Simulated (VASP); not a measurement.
# InP3 (R-3m) in VASP: notebook, part 2 of 2

VASP 6.6.1. The steps go on from the part before.

## Step 3: Relaxation of cell and atoms, PBEsol, target pressure 10 GPa, at which the enthalpy is minimised

This run uses another cell than the first one, of 17.15 Å³/atom.

Contents of INCAR:

```
SYSTEM = InP3
PREC = Accurate ; ENCUT = 600
EDIFF = 1E-6 ; ISMEAR = 0
SIGMA = 0.1 ; LREAL = .False.
LASPH = .True. ; NELM = 60
ALGO = Normal ; ISIF = 3
LWAVE = .False. ; LCHARG = .False.
GGA = PS ; IBRION = 2
NSW = 70 ; EDIFFG = -0.008
PSTRESS = 100.0
```

Contents of KPOINTS:

```
Automatic mesh
0
Gamma
  6 6 6
  0 0 0
```

Contents of POSCAR:

```
InP3
1.0
    3.5890036178      2.0721122048      3.0747420714
   -3.5890036178      2.0721122048      3.0747420714
    0.0000000000     -4.1442244097      3.0747420714
In P
2 6
Direct
    0.2773572415      0.2773572415      0.2773572415
    0.7226427585      0.7226427585      0.7226427585
    0.7906128598      0.2379084436      0.7906128598
    0.7906128598      0.7906128598      0.2379084436
    0.2379084436      0.7906128598      0.7906128598
    0.2093871402      0.7620915564      0.2093871402
    0.7620915564      0.2093871402      0.2093871402
    0.2093871402      0.2093871402      0.7620915564
```

Potentials or basis: VASP PAW PBE potentials, release 64 (In_d, P).

Launch:

```console
$ cat potpaw_PBE.64/In_d/POTCAR potpaw_PBE.64/P/POTCAR > POTCAR
$ mpirun -np 1 vasp_std > vasp.out
```

OUTCAR:

```text
SYSTEM = InP3
   PREC = Accurate
   ENCUT = 600
   EDIFF = 1E-6
   ISMEAR = 0
   LREAL = .False.
   LASPH = .True.
   NELM = 60
   ISIF = 3
   GGA = PS
   IBRION = 2
   NSW = 70
   EDIFFG = -0.008
   PSTRESS = 100.0

 ion  position               nearest neighbor table
   1  0.277  0.277  0.277-   8 2.53   7 2.53   6 2.53   6 2.73   7 2.73   8 2.73
   2  0.723  0.723  0.723-   4 2.53   3 2.53   5 2.53   3 2.73   5 2.73   4 2.73
   3  0.791  0.238  0.791-   8 2.16   7 2.16   2 2.53   2 2.73
   4  0.791  0.791  0.238-   6 2.16   7 2.16   2 2.53   2 2.73
   5  0.238  0.791  0.791-   8 2.16   6 2.16   2 2.53   2 2.73
   6  0.209  0.762  0.209-   4 2.16   5 2.16   1 2.53   1 2.73
   7  0.762  0.209  0.209-   4 2.16   3 2.16   1 2.53   1 2.73
   8  0.209  0.209  0.762-   3 2.16   5 2.16   1 2.53   1 2.73

  LATTYP: Found a trigonal (rhomboedric) cell.
 ALAT       =     5.1602940579
 COS(alpha) =     0.0325492025

  Lattice vectors:

 A1 = (   3.5890036178,   2.0721122048,   3.0747420714)
 A2 = (  -3.5890036178,   2.0721122048,   3.0747420714)
 A3 = (   0.0000000000,  -4.1442244097,   3.0747420714)

Analysis of symmetry for initial positions (statically):
=====================================================================
 Subroutine PRICEL returns:
 Original cell was already a primitive cell.

 Routine SETGRP: Setting up the symmetry group for a
 trigonal (rhombohedral) supercell.

 Subroutine GETGRP returns: Found 12 space group operations
 (whereof 12 operations were pure point group operations)
 out of a pool of 12 trial point group operations.

The static configuration has the point symmetry D_3d.

Analysis of symmetry for dynamics (positions and initial velocities):
=====================================================================
 Subroutine PRICEL returns:
 Original cell was already a primitive cell.

 Routine SETGRP: Setting up the symmetry group for a
 trigonal (rhombohedral) supercell.

 Subroutine GETGRP returns: Found 12 space group operations
[... 155 lines left out ...]
--------------------------------------- Ionic step        1  -------------------------------------------

 number of electron      56.0000001 magnetization

 Free energy of the ion-electron system (eV)
  ---------------------------------------------------
  ext. energy  EPLUGINS =         0.00000000
  ---------------------------------------------------
  free energy    TOTEN  =       -40.71927537 eV

  energy without entropy =      -40.71321000  energy(sigma->0) =      -40.71624269

------------------------ aborting loop because EDIFF is reached ----------------------------------------

  FORCE on cell =-STRESS in cart. coord.  units (eV):
  Direction    XX          YY          ZZ          XY          YZ          ZX
  --------------------------------------------------------------------------------------
  -------------------------------------------------------------------------------------
  Total       11.2501410     11.2501410      9.8447135     -0.0000000     -0.0000000      0.0000000
  in kB      131.3776358    131.3776357    114.9652422     -0.0000000     -0.0000000      0.0000000
  external PRESSURE =      25.9068379 kB  Pullay stress =     100.0000000 kB
[... 115 lines left out ...]
  energy  without entropy=      -40.9057700614  energy(sigma->0) =      -40.90832635

  enthalpy is  TOTEN    =       -32.1937543419 eV   P V=        8.7171282994

[... ionic steps 4 to 12 ...]

--------------------------------------- Ionic step       13  -------------------------------------------

 number of electron      56.0000003 magnetization

------------------------ aborting loop because EDIFF is reached ----------------------------------------
[... 83 lines left out ...]
--------------------------------------- Ionic step       15  -------------------------------------------

 number of electron      56.0000001 magnetization

 Free energy of the ion-electron system (eV)
  ---------------------------------------------------
  ext. energy  EPLUGINS =         0.00000000
  ---------------------------------------------------
  free energy    TOTEN  =       -40.82816365 eV

  energy without entropy =      -40.82193945  energy(sigma->0) =      -40.82505155

 E-fermi :   8.5206     XC(G=0): -11.0059

 val. band max:        8.5156094975   @ k =   0.5000   0.5000   0.0000
 cond. band min:       8.5615199955   @ k =   0.5000   0.5000   0.5000
 fundamental gap:      0.0459104979
 Fermi energy:         8.5206392569

 k-point     1 :       0.0000    0.0000    0.0000
  band No.  band energies     occupation
      1      -6.5893      2.00000
      2      -6.2949      2.00000
      3      -6.2949      2.00000
      4      -6.0557      2.00000
      5      -6.0557      2.00000
      6      -5.9350      2.00000
[... 853 lines left out ...]
     32      11.2299      0.00000
     33      11.9837      0.00000

 [... further k-points ...]

------------------------ aborting loop because EDIFF is reached ----------------------------------------

  FORCE on cell =-STRESS in cart. coord.  units (eV):
  Direction    XX          YY          ZZ          XY          YZ          ZX
  --------------------------------------------------------------------------------------
  -------------------------------------------------------------------------------------
  Total        8.5804521      8.5804521      8.5622787      0.0000000     -0.0000000      0.0000000
  in kB       99.5115857     99.5115857     99.3008199      0.0000000     -0.0000000      0.0000000
  external PRESSURE =      -0.5586696 kB  Pullay stress =     100.0000000 kB
[... 27 lines left out ...]
  energy  without entropy=      -40.8219394522  energy(sigma->0) =      -40.82505155

  enthalpy is  TOTEN    =       -32.2055976721 eV   P V=        8.6225659817

 reached required accuracy - stopping structural energy minimisation
```

Run time: 57 min. Hardware: 1 thread of AMD EPYC, shared host; peak memory 0.33 GiB.

Results:

* Free energy: -40.8282 eV
* Relaxed volume: 17.27 Å³/atom
* Relaxed cell: a = 5.170 Å, b = 5.170 Å, c = 5.170 Å, α = 88.97°, β = 88.97°, γ = 88.97°
* Space group after relaxing (to 0.1 Å): R-3m (No. 166)
* Energy change on relaxing (the run minimises the enthalpy): -13.6 meV/atom
* Ionic steps: 15
* Pressure after relaxing: 9.9 GPa
* Largest force after relaxing: 0.007 eV/Å
* Band gap on the k mesh: zero (bands 28 and 29 overlap by 0.33 eV)

Forces in eV/Å, atoms in the order of the input:
```
In   0.000  0.000 -0.004
In   0.000  0.000  0.004
P    0.006 -0.004 -0.002
P    0.000  0.007 -0.002
P   -0.006 -0.004 -0.002
P   -0.006  0.004  0.002
P    0.006  0.004  0.002
P    0.000 -0.007  0.002
```

The path:
| step | energy change (eV) | largest force (eV/Å) | pressure (GPa) | volume (Å³) |
| --- | --- | --- | --- | --- |
| 1 | 0.0000 | 0.5089 | 12.59 | 137.20 |
| 2 | -0.3306 | 0.3317 | 5.89 | 142.77 |
| 3 | -0.1916 | 0.1093 | 9.33 | 139.66 |
| 4 | -0.1879 | 0.1187 | 9.49 | 139.61 |
| 5 | -0.1438 | 0.0562 | 9.85 | 138.80 |
| 6 | -0.1019 | 0.0440 | 10.18 | 138.10 |
| 7 | -0.1172 | 0.0558 | 9.86 | 138.33 |
| 8 | -0.1228 | 0.0607 | 9.74 | 138.42 |
| 9 | -0.1182 | 0.0658 | 9.81 | 138.34 |
| 10 | -0.1034 | 0.0815 | 10.04 | 138.09 |
| 11 | -0.1037 | 0.0635 | 10.04 | 138.08 |
| 12 | -0.1039 | 0.0204 | 10.04 | 138.07 |
| 13 | -0.1016 | 0.0887 | 10.04 | 138.05 |
| 14 | -0.1036 | 0.0276 | 10.04 | 138.07 |
| 15 | -0.1089 | 0.0075 | 9.94 | 138.15 |

Final structure:
```yaml
crystal:
  lattice:
    - [3.62299, 2.09173, 3.03825]
    - [-3.62299, 2.09173, 3.03825]
    - [0.00000, -4.18346, 3.03825]
  atoms:
    - { symbol: In, position: [0.28117, 0.28117, 0.28117] }
    - { symbol: In, position: [0.71883, 0.71883, 0.71883] }
    - { symbol: P, position: [0.78786, 0.23503, 0.78786] }
    - { symbol: P, position: [0.78786, 0.78786, 0.23503] }
    - { symbol: P, position: [0.23503, 0.78786, 0.78786] }
    - { symbol: P, position: [0.21214, 0.76497, 0.21214] }
    - { symbol: P, position: [0.76497, 0.21214, 0.21214] }
    - { symbol: P, position: [0.21214, 0.21214, 0.76497] }
```

Caveat: the cell is relaxed towards a set pressure, so the run minimises the enthalpy, not the energy; semilocal functionals underestimate gaps, so a narrow gap can read as zero; the PAW data sets were made with another functional, which shifts forces and pressure a little; spin-orbit coupling is left out, which moves the levels of the heavy elements. Zero-point motion and thermal expansion aren't in these numbers.

## Step 4: Single point, PBEsol

Contents of INCAR:

```
PREC = Accurate
ENCUT = 500
EDIFF = 1E-6
ISMEAR = 0
SIGMA = 0.15
LREAL = False
LASPH = True
NELM = 120
ALGO = Normal
ISIF = 2
LWAVE = False
LCHARG = False
GGA = PS
NBANDS = 70
GGA_COMPAT = False
```

Contents of KPOINTS:

```
Automatic mesh
0
Gamma
  7 7 4
```

Contents of POSCAR:

```
InP3
1.0
    3.7149867674     -2.1448486102     -3.2793763047
    0.0000000000      4.2896972204     -3.2793763047
    7.4299735348      4.2896972204      6.5587526093
In P
4 12
Direct
    0.7267210966      0.7267210966      0.1366394517
    0.7267210966      0.7267210966      0.6366394517
    0.2732789034      0.2732789034      0.3633605483
    0.2732789034      0.2732789034      0.8633605483
    0.7588073689      0.2052891165      0.3973554417
    0.7588073689      0.2052891165      0.8973554417
    0.2052891165      0.7588073689      0.3973554417
    0.2052891165      0.7588073689      0.8973554417
    0.2052891165      0.2052891165      0.1205963156
    0.2052891165      0.2052891165      0.6205963156
    0.2411926311      0.7947108835      0.1026445583
    0.2411926311      0.7947108835      0.6026445583
    0.7947108835      0.7947108835      0.3794036844
    0.7947108835      0.7947108835      0.8794036844
    0.7947108835      0.2411926311      0.1026445583
    0.7947108835      0.2411926311      0.6026445583
```

Launch:

```console
$ cat potpaw_PBE.64/In_d/POTCAR potpaw_PBE.64/P/POTCAR > POTCAR
$ mpirun -np 1 vasp_std > vasp.out
```

Run time: 15 min. Hardware: 1 thread of Intel Xeon 6975P-C (Granite Rapids), shared host; peak memory 0.9 GiB.

Results (log left out):

- Free energy: -82.6748 eV
- Pressure: -0.1 GPa
- Largest force: 0.068 eV/Å
- Band gap on the k mesh: zero (bands 56 and 57 overlap by 0.69 eV)

Forces in eV/Å, atoms in the order of the input:
```
In   0.001  0.000  0.068
In   0.001  0.000  0.068
In  -0.001  0.000 -0.068
In  -0.001  0.000 -0.068
P   -0.020  0.014  0.057
P   -0.020  0.014  0.057
P    0.003 -0.024  0.057
P    0.003 -0.024  0.057
P    0.024  0.014  0.059
P    0.024  0.014  0.059
P    0.020 -0.014 -0.057
P    0.020 -0.014 -0.057
P   -0.024 -0.014 -0.059
P   -0.024 -0.014 -0.059
P   -0.003  0.024 -0.057
P   -0.003  0.024 -0.057
```

Stress tensor (GPa, compression positive):
```
-0.04  0.00  0.00
 0.00 -0.04  0.00
 0.00  0.00 -0.23
```

Levels at points of the mesh, in eV from the Fermi level:
```csv
k point,band 53,band 54,band 55,band 56,band 57,band 58,band 59,band 60
"(0.00, 0.00, 0.00)",-1.16,-1.11,-0.73,-0.73,-0.26,-0.24,0.28,1.97
"(0.00, 0.00, 0.50)",-1.23,-1.23,-1.11,-1.11,0.23,0.23,1.58,1.58
```

Caveat: semilocal functionals underestimate gaps, so a narrow gap can read as zero; the PAW data sets were made with another functional, which shifts forces and pressure a little; spin-orbit coupling is left out, which moves the levels of the heavy elements.

## Step 5: Summary

| task | cell | k mesh | cutoff (eV) | smearing | gap on the mesh (eV) | pressure (GPa) | largest force (eV/Å) |
| --- | --- | --- | --- | --- | --- | --- | --- |
| single point | a = 5.472 Å, angles 86.4°, 8 atoms, atomic positions A | 6 × 6 × 6 | 520 | gaussian 0.1 eV | none | -2.0 | 0.02 |
| relaxation of cell and atoms | relaxed to 10 GPa from a = 5.160 Å, angles 88.1°, 8 atoms, atomic positions B | 6 × 6 × 6 | 600 | gaussian 0.1 eV | none | 9.9 | 0.01 |
| single point | a = 5.400, b = 5.400, c = 10.799 Å, angles 93.1, 93.1, 86.9°, 16 atoms, atomic positions C | 7 × 7 × 4 | 500 | gaussian 0.15 eV | none | -0.1 | 0.07 |

Alike in all rows: level PBEsol; potentials or basis VASP PAW PBE potentials, release 64 (In_d, P); no spin polarisation.

Caveats: semilocal functionals underestimate gaps, so a narrow gap can read as zero; the PAW data sets were made with another functional, which shifts forces and pressure a little; spin-orbit coupling is left out, which moves the levels of the heavy elements; the cell is relaxed towards a set pressure, so the run minimises the enthalpy, not the energy (at least some runs).

Total energies depend on the potentials used, so only differences within one code and one set of settings carry meaning.
